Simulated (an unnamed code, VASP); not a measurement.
One calculation of Be3P, two programs

INCAR

```
SYSTEM = Be3P
PREC = Accurate ; ENCUT = 600
EDIFF = 1E-7 ; ISMEAR = 0
SIGMA = 0.1 ; LREAL = .False.
LASPH = .True. ; NELM = 120
ALGO = Normal ; ISIF = 3
LWAVE = .False. ; LCHARG = .False.
GGA = PE ; IBRION = 2
NSW = 100 ; EDIFFG = -0.01
GGA_COMPAT = .False. ; NELMIN = 4
```

KPOINTS

```
regular mesh
0
Gamma
  12 12 12
  0 0 0
```

File POSCAR:

```
Be3P
1.0
    2.5171613976      1.4532838105      4.2374090767
   -2.5171613976      1.4532838105      4.2374090767
    0.0000000000     -2.9065676210      4.2374090767
Be P
6 2
Direct
    0.5021663882      0.9978336118      0.2500000000
    0.2500000000      0.5021663882      0.9978336118
    0.9978336118      0.2500000000      0.5021663882
    0.4978336118      0.0021663882      0.7500000000
    0.7500000000      0.4978336118      0.0021663882
    0.0021663882      0.7500000000      0.4978336118
    0.0000000000      0.0000000000      0.0000000000
    0.5000000000      0.5000000000      0.5000000000
```

Input for the unnamed code:

```yaml
crystal:
  lattice:
    - [2.5171613976, 1.4532838105, 4.2374090767]
    - [-2.5171613976, 1.4532838105, 4.2374090767]
    - [0.0, -2.906567621, 4.2374090767]
  atoms:
    - { symbol: Be, position: [0.5021663882, 0.9978336118, 0.25] }
    - { symbol: Be, position: [0.25, 0.5021663882, 0.9978336118] }
    - { symbol: Be, position: [0.9978336118, 0.25, 0.5021663882] }
    - { symbol: Be, position: [0.4978336118, 0.0021663882, 0.75] }
    - { symbol: Be, position: [0.75, 0.4978336118, 0.0021663882] }
    - { symbol: Be, position: [0.0021663882, 0.75, 0.4978336118] }
    - { symbol: P, position: [0.0, 0.0, 0.0] }
    - { symbol: P, position: [0.5, 0.5, 0.5] }
basis:
  ecutwfc: 420
kpoints:
  mp_grid: { grid: [12, 12, 12] }
hamiltonian:
  xc: pbe
scf:
  occupations: { method: gaussian, width: 0.1 }
output:
  forces: true
  stress: true
  eigenvalues: true
relax:
  adjacent_minimum: "off"
  f_tol: 0.01
  max_steps: 80
  cell: { stress_tol: 0.05 }
```

Alike in both runs: task relaxation of cell and atoms; functional PBE; k mesh 12 × 12 × 12; occupations gaussian, width 0.1 eV; no spin polarisation.

```csv
,VASP,unnamed code
version,VASP 6.6.1,unnamed code
potentials or method,"VASP PAW PBE potentials, release 64 (Be, P)","scalar-relativistic, plane waves, PAW"
plane-wave cutoff (eV),600,420
valence electrons in the cell,22,22
```

|  | VASP | unnamed code | unnamed code less VASP |
| --- | --- | --- | --- |
| gap on the k mesh at the Fermi level, each at its own relaxed structure (eV) | none | none | - |
| relaxed volume (Å³/atom) | 11.77 | 11.79 | +0.015 |
| relaxed length of the cell vector where the two differ most in proportion (Å) | 5.226 | 5.234 | +0.0082 |

A gap of «none» marks a metal or a gap that the smearing closes.

How long it took:

- unnamed code: 67 s of wall time on 1 thread of an Intel Xeon 6975P-C (Granite Rapids), started by `dft run input.yaml --threads 1 --pin off --max-ram 2560MiB --backend cpu --events-out ev --progress --plain --runs-dir out`.

Each run was timed once on a shared host, so it is rough. The unnamed code's time covers its whole relaxation, of 7 steps. The unnamed code was a development build. These times show the scale of the cost.
